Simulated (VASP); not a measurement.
Input of a VASP 6.6.1 run:

The input INCAR:

```
SYSTEM = InGa3AsP
ALGO = Normal
EDIFF = 1E-6
ENCUT = 520
GGA = PE
ISIF = 2
ISMEAR = 0
LASPH = .True.
LCHARG = .True.
LELF = .True.
LREAL = .False.
LVHAR = .True.
LWAVE = .False.
NBANDS = 40
NELM = 80
PREC = Accurate
SIGMA = 0.1
```

File KPOINTS:

```
k-points
0
Gamma
  12 12 6
  0 0 0
```

File POSCAR:

```
InGa3AsP
1.0
    5.3623147320      0.0000000000      0.0000000000
   -2.6811573660      4.6439007810      0.0000000000
    0.0000000000      0.0000000000      8.0015830043
In Ga P As
1 3 1 1
Direct
    0.0000000000      0.0000000000      0.0013927545
    0.5000000000      0.0000000000      0.2022978998
    0.0000000000      0.5000000000      0.2022978998
    0.5000000000      0.5000000000      0.2022978998
    0.0000000000      0.0000000000      0.3896409338
    0.0000000000      0.0000000000      0.6549636324
```

Potentials or basis: VASP PAW PBE potentials, release 64 (In_d, Ga_d, P, As).

Launch:

```bash
$ cat potpaw_PBE.64/In_d/POTCAR potpaw_PBE.64/Ga_d/POTCAR potpaw_PBE.64/P/POTCAR potpaw_PBE.64/As/POTCAR > POTCAR
$ mpirun -np 1 vasp_std > vasp.out
```

Question: Estimate the pressure.

Answer: 0.1 GPa.

Question: What does it give for the largest force?

Answer: 0.047 eV/Å.

Question: Estimate the band gap on the k mesh.

Answer: Zero (bands 31 and 32 overlap by 1.88 eV).

Stress tensor (GPa, compression positive):
```
0.05 0.00 0.00
0.00 0.05 0.00
0.00 0.00 0.13
```

Caveat: spin-orbit coupling is left out, which moves the levels of the heavy elements.

Timing: the PBE single point behind this (6 atoms in its input) took 17 min of wall time on one MPI rank of AMD EPYC 7R13. The host was shared with other jobs, which can slow a run.
